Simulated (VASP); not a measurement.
# Ta4N3 (P-62m) in VASP: single point with PBE

Aim: the single point of Ta4N3 with PBE.

All numbers are computed with VASP 6.6.1; they aren't measurements. Logs are shortened: lines on timing, memory, paths and dates and some standing lists are left out, and cuts for length are marked.

### 1 The cell of the first run

Symmetry: P-62m, No. 189, hexagonal system. Conventional cell: a = 5.411 Å, b = 5.411 Å, c = 5.467 Å, α = 90.00°, β = 90.00°, γ = 120.00°. Within 2.7 Å of Ta (site symmetry 3) lie 3 N at 2.05 Å and 1 Ta at 2.65 Å. Within 2.8 Å of N (site symmetry m2m) lie 4 Ta at 2.05 Å and 4 N at 2.71 Å.

The cell was built from a structure type or drawn by symmetry, and may not be a known phase.

### 2 Single point, PBE, collinear spin

Input file INCAR:

```
PREC     = Accurate       # precision mode
ENCUT    = 600            # plane-wave cutoff, eV
EDIFF    = 1E-6           # SCF threshold, eV
ISMEAR   = 0              # smearing method
SIGMA    = 0.1            # smearing width, eV
LREAL    = False          # projectors in reciprocal space
LASPH    = True           # aspherical terms in the spheres
NELM     = 200            # most SCF steps
ALGO     = Normal         # electronic algorithm
ISIF     = 2              # what is computed and relaxed
LWAVE    = False          # write WAVECAR
LCHARG   = False          # write CHGCAR
ISPIN    = 2              # spin polarisation
MAGMOM   = 1 1 1 1 0 0 0  # initial moments
LORBIT   = 11             # projections on sites
LMAXMIX  = 4              # l up to which the mixer works
GGA      = PE             # functional
NBANDS   = 42             # bands
GGA_COMPAT= False
```

Input file KPOINTS:

```
regular mesh
0
Gamma
  6 6 4
```

Input file POSCAR:

```
Ta4N3
1.0
    5.4107156157      0.0000000000      0.0000000000
   -2.7053578078      4.6858171758      0.0000000000
    0.0000000000      0.0000000000      5.4672364771
Ta N
4 3
Direct
    0.3333333333      0.6666666667      0.7419778657
    0.6666666667      0.3333333333      0.2580221343
    0.3333333333      0.6666666667      0.2580221343
    0.6666666667      0.3333333333      0.7419778657
    0.5148678434      0.0000000000      0.5000000000
    0.0000000000      0.5148678434      0.5000000000
    0.4851321566      0.4851321566      0.5000000000
```

Potentials or basis: VASP PAW PBE potentials, release 64 (Ta_pv, N).

Launch:

```bash
> cat potpaw_PBE.64/Ta_pv/POTCAR potpaw_PBE.64/N/POTCAR > POTCAR
> mpirun -np 1 vasp_std > vasp.out
```

OUTCAR:

```text
PREC = Accurate
   ENCUT = 600
   EDIFF = 1E-6
   ISMEAR = 0
   LREAL = False
   LASPH = True
   NELM = 200
   ISIF = 2
   ISPIN = 2
   LORBIT = 11
   GGA = PE

 ion  position               nearest neighbor table
   1  0.333  0.667  0.742-   6 2.05   5 2.05   7 2.05   3 2.65   3 2.82   4 3.12   4 3.12   4 3.12

   2  0.667  0.333  0.258-   5 2.05   6 2.05   7 2.05   4 2.65   4 2.82   3 3.12   3 3.12   3 3.12

   3  0.333  0.667  0.258-   6 2.05   5 2.05   7 2.05   1 2.65   1 2.82   2 3.12   2 3.12   2 3.12

   4  0.667  0.333  0.742-   5 2.05   6 2.05   7 2.05   2 2.65   2 2.82   1 3.12   1 3.12   1 3.12

   5  0.515  0.000  0.500-   2 2.05   4 2.05   3 2.05   1 2.05
   6  0.000  0.515  0.500-   1 2.05   3 2.05   2 2.05   4 2.05
   7  0.485  0.485  0.500-   1 2.05   3 2.05   2 2.05   4 2.05

  LATTYP: Found a hexagonal cell.
 ALAT       =     5.4107156157
 C/A-ratio  =     1.0104460972

  Lattice vectors:

 A1 = (   5.4107156157,   0.0000000000,   0.0000000000)
 A2 = (  -2.7053578078,   4.6858171758,   0.0000000000)
 A3 = (   0.0000000000,   0.0000000000,   5.4672364771)

Analysis of symmetry for initial positions (statically):
=====================================================================
 Subroutine PRICEL returns:
 Original cell was already a primitive cell.

 Routine SETGRP: Setting up the symmetry group for a
 hexagonal supercell.

 Subroutine GETGRP returns: Found 12 space group operations
 (whereof 12 operations were pure point group operations)
 out of a pool of 24 trial point group operations.

The static configuration has the point symmetry D_3h.

Analysis of symmetry for dynamics (positions and initial velocities):
=====================================================================
 Subroutine PRICEL returns:
 Original cell was already a primitive cell.

 Routine SETGRP: Setting up the symmetry group for a
 hexagonal supercell.

 Subroutine GETGRP returns: Found 12 space group operations
 (whereof 12 operations were pure point group operations)
 out of a pool of 24 trial point group operations.

The dynamic configuration has the point symmetry D_3h.

Analysis of structural, dynamic, and magnetic symmetry:
=====================================================================
 Subroutine PRICEL returns:
 Original cell was already a primitive cell.

 Routine SETGRP: Setting up the symmetry group for a
 hexagonal supercell.

 Subroutine GETGRP returns: Found 12 space group operations
 (whereof 12 operations were pure point group operations)
 out of a pool of 24 trial point group operations.

The overall configuration has the point symmetry D_3h.

 Subroutine INISYM returns: Found 12 space group operations
 (whereof 12 operations are pure point group operations),
 and found     1 'primitive' translations

----------------------------------------------------------------------------------------

                                     Primitive cell

  volume of cell :     138.6143

  direct lattice vectors                    reciprocal lattice vectors
     5.410715616  0.000000000  0.000000000     0.184818436  0.106704974  0.000000000
    -2.705357808  4.685817176  0.000000000     0.000000000  0.213409948  0.000000000
     0.000000000  0.000000000  5.467236477     0.000000000  0.000000000  0.182907764

  length of vectors
     5.410715616  5.410715616  5.467236477     0.213409948  0.213409948  0.182907764

  position of ions in fractional coordinates (direct lattice)
     0.333333333  0.666666667  0.741977866
     0.666666667  0.333333333  0.258022134
     0.333333333  0.666666667  0.258022134
     0.666666667  0.333333333  0.741977866
     0.514867843  0.000000000  0.500000000
     0.000000000  0.514867843  0.500000000
     0.485132157  0.485132157  0.500000000

  ion indices of the primitive-cell ions
   primitive index   ion index
                 1           1
                 2           2
                 3           3
[... 38 lines left out ...]
  0.333333  0.166667  0.000000     12.000000
[... 13 lines left out ...]
  0.333333  0.166667  0.500000     12.000000
  0.333333  0.333333  0.500000      2.000000
   k-points           NKPTS =     21   k-points in BZ     NKDIM =     21   number of bands    NBANDS=     42
   number of dos      NEDOS =    301   number of ions     NIONS =      7
   total plane-waves  NPLWV = 110592
   dimension x,y,z NGX =    48 NGY =   48 NGZ =   48
   dimension x,y,z NGXF=    96 NGYF=   96 NGZF=   96
   ions per type =               4   3
   NGX,Y,Z   is equivalent  to a cutoff of  14.75, 14.75, 14.60 a.u.
   NGXF,Y,Z  is equivalent  to a cutoff of  29.50, 29.50, 29.19 a.u.
 SYSTEM =  unknown system
   PREC   = accura    normal or accurate (medium, high low for compatibility)
   ISTART =      0    job   : 0-new  1-cont  2-samecut
   ICHARG =      2    charge: 1-file 2-atom 10-const
   ISPIN  =      2    spin polarized calculation?
   LNONCOLLINEAR =      F non collinear calculations
   LSORBIT =      F    spin-orbit coupling
   LASPH  =      T    aspherical Exc in radial PAW
   ENCUT  =  600.0 eV  44.10 Ry    6.64 a.u.  10.81 10.81 10.92*2*pi/ulx,y,z
   NELM   =    200;   NELMIN=  2; NELMDL= -5     # of ELM steps
   EDIFF  = 0.1E-05   stopping-criterion for ELM
   LREAL  =      F    real-space projection
   EDIFFG = 0.1E-04   stopping-criterion for IOM
   NSW    =      0    number of steps for IOM
   IBRION =     -1    ionic relax: 0-MD 1-quasi-New 2-CG
   NFREE  =      0    steps in history (QN), initial steepest desc. (CG)
   ISIF   =      2    stress and relaxation
   ISYM   =      2    0-nonsym 1-usesym 2-fastsym
   POTIM  = 0.5000    time-step for ionic-motion
   TEBEG  =    0.0;   TEEND  =   0.0 temperature during run
   PSTRESS=    0.0 pullay stress
   NELECT =      59.0000    total number of electrons
   NUPDOWN=      -1.0000    fix difference up-down
   EMIN   =  10.00;   EMAX   =-10.00  energy-range for DOS
   EFERMI =   0.00;   METHOD = LEGACY
   ISMEAR =     0;   SIGMA  =   0.10  broadening in eV -4-tet -1-fermi 0-gaus
   EFERMI_NEDOS =   21; number of points for ismear=-14 and -15
   IALGO  =     38    algorithm
   IMIX   =      4    mixing-type and parameters
     AMIX     =   0.40;   BMIX     =  1.00
     AMIX_MAG =   1.60;   BMIX_MAG =  1.00
  volume/ion in A,a.u.               =      19.80       133.63
  Fermi-wavevector in a.u.,A,eV,Ry     =   1.231467  2.327136 20.633393  1.516512
  Thomas-Fermi vector in A             =   2.366276
   LORBIT       =     11    0 simple, 1 ext, 2 COOP (PROOUT), +10 PAW based schemes
   GGA     = PE    functional components
   LHFCALC =     F    Hartree Fock is set to
   AEXX    =    0.0000 exact exchange contribution
   IVDW    =     0    specifies the selected vdW correction
   LEPSILON=     F    determine dielectric tensor
   LRPA    =     F    only Hartree local field effects (RPA)
 spin polarized calculation
 Gauss-broadening in eV      SIGMA  =   0.10
  energy-cutoff  :      600.00
  volume of cell :      138.61
 maximum number of plane-waves:      4668
 NGX is ok and might be reduce to    48
   NGX = 21   NGY = 21   NGZ = 21

 number of electron      59.0000003 magnetization       0.0006375

 number of electron      59.0000003 magnetization      -0.0001428

 Free energy of the ion-electron system (eV)
  ---------------------------------------------------
  ext. energy  EPLUGINS =         0.00000000
  ---------------------------------------------------
  free energy    TOTEN  =       -72.22404823 eV

  energy without entropy =      -72.20117095  energy(sigma->0) =      -72.21260959

 E-fermi :   3.1160     XC(G=0):  -9.8902

 val. band max:        3.0808047086   @ k =   0.3333   0.1667   0.5000
 cond. band min:       3.1214334356   @ k =   0.1667   0.1667   0.5000
 fundamental gap:      0.0406287270
 Fermi energy:         3.1160140831

 spin component 1

 k-point     1 :       0.0000    0.0000    0.0000
  band No.  band energies     occupation
      1     -32.8352      1.00000
      2     -32.7132      1.00000
      3     -32.5185      1.00000
      4     -32.5185      1.00000
      5     -32.3079      1.00000
      6     -32.3079      1.00000
[... 913 lines left out ...]
     40       6.0957      0.00000
     41       6.0957      0.00000
 Fermi energy:         3.1160140831

 spin component 2

 k-point     1 :       0.0000    0.0000    0.0000
  band No.  band energies     occupation
      1     -32.8353      1.00000
      2     -32.7133      1.00000
      3     -32.5186      1.00000
      4     -32.5186      1.00000
      5     -32.3080      1.00000
      6     -32.3080      1.00000
[... 913 lines left out ...]
     40       6.0957      0.00000
     41       6.0957      0.00000
 [bands above 41 left out]

------------------------ aborting loop because EDIFF is reached ----------------------------------------

  FORCE on cell =-STRESS in cart. coord.  units (eV):
  Direction    XX          YY          ZZ          XY          YZ          ZX
  --------------------------------------------------------------------------------------
  -------------------------------------------------------------------------------------
  Total        0.2655194      0.2655194      0.3922728      0.0000000      0.0000000      0.0000000
  in kB        3.0690148      3.0690148      4.5340975      0.0000000      0.0000000      0.0000000
  external PRESSURE =       3.5573757 kB  Pullay stress =       0.0000000 kB

 VOLUME and BASIS-vectors are now :
 -----------------------------------------------------------------------------
  energy-cutoff  :      600.00
  volume of cell :      138.61
      direct lattice vectors                 reciprocal lattice vectors
     5.410715616  0.000000000  0.000000000     0.184818436  0.106704974  0.000000000
    -2.705357808  4.685817176  0.000000000     0.000000000  0.213409948  0.000000000
     0.000000000  0.000000000  5.467236477     0.000000000  0.000000000  0.182907764

 POSITION                                       TOTAL-FORCE (eV/Angst)
 -----------------------------------------------------------------------------------
     -0.00000      3.12388      4.05657         0.000000      0.000000      0.093333
      2.70536      1.56194      1.41067        -0.000000      0.000000     -0.093333
     -0.00000      3.12388      1.41067        -0.000000      0.000000     -0.093333
      2.70536      1.56194      4.05657        -0.000000      0.000000      0.093333
      2.78580      0.00000      2.73362         0.001377      0.000000      0.000000
     -1.39290      2.41258      2.73362        -0.000689      0.001193     -0.000000
      1.31246      2.27324      2.73362        -0.000689     -0.001193      0.000000
 -----------------------------------------------------------------------------------
    total drift:                                0.000000      0.000000      0.000000

  FREE ENERGIE OF THE ION-ELECTRON SYSTEM (eV)
  ---------------------------------------------------
  free  energy   TOTEN  =       -72.2240482313 eV

  energy  without entropy=      -72.2011709505  energy(sigma->0) =      -72.21260959

 total charge

# of ion       s       p       d       tot
------------------------------------------
    1        0.337   6.217   2.334   8.888
    2        0.337   6.217   2.334   8.888
    3        0.337   6.217   2.334   8.888
    4        0.337   6.217   2.334   8.888
    5        1.257   2.521   0.000   3.777
    6        1.257   2.521   0.000   3.777
    7        1.257   2.521   0.000   3.777
--------------------------------------------------
tot          5.118  32.432   9.335  46.885

 magnetization (x)

# of ion       s       p       d       tot
------------------------------------------
    1       -0.000  -0.000  -0.000  -0.000
    2       -0.000  -0.000  -0.000  -0.000
    3       -0.000  -0.000  -0.000  -0.000
    4       -0.000  -0.000  -0.000  -0.000
    5        0.000   0.000   0.000   0.000
    6        0.000   0.000   0.000   0.000
    7        0.000   0.000   0.000   0.000
--------------------------------------------------
tot         -0.000  -0.000  -0.000  -0.000
```

Wall time 4.2 min (1 thread of Intel Xeon 6975P-C (Granite Rapids), shared host); peak memory 0.52 GiB.

Results:

| Quantity | Value |
| --- | --- |
| Free energy | -72.2240 eV |
| Pressure | 0.4 GPa |
| Largest force | 0.093 eV/Å |
| Net moment | 0.00 μB per cell |
| Valence electrons inside the program's atomic spheres | Ta 8.89; N 3.78 |

Forces on the atoms (eV/Å):
```
Ta   0.000  0.000  0.093
Ta   0.000  0.000 -0.093
Ta   0.000  0.000 -0.093
Ta   0.000  0.000  0.093
N    0.001  0.000  0.000
N   -0.001  0.001  0.000
N   -0.001 -0.001  0.000
```

Caveat: spin-orbit coupling is left out, which moves the levels of the heavy elements.
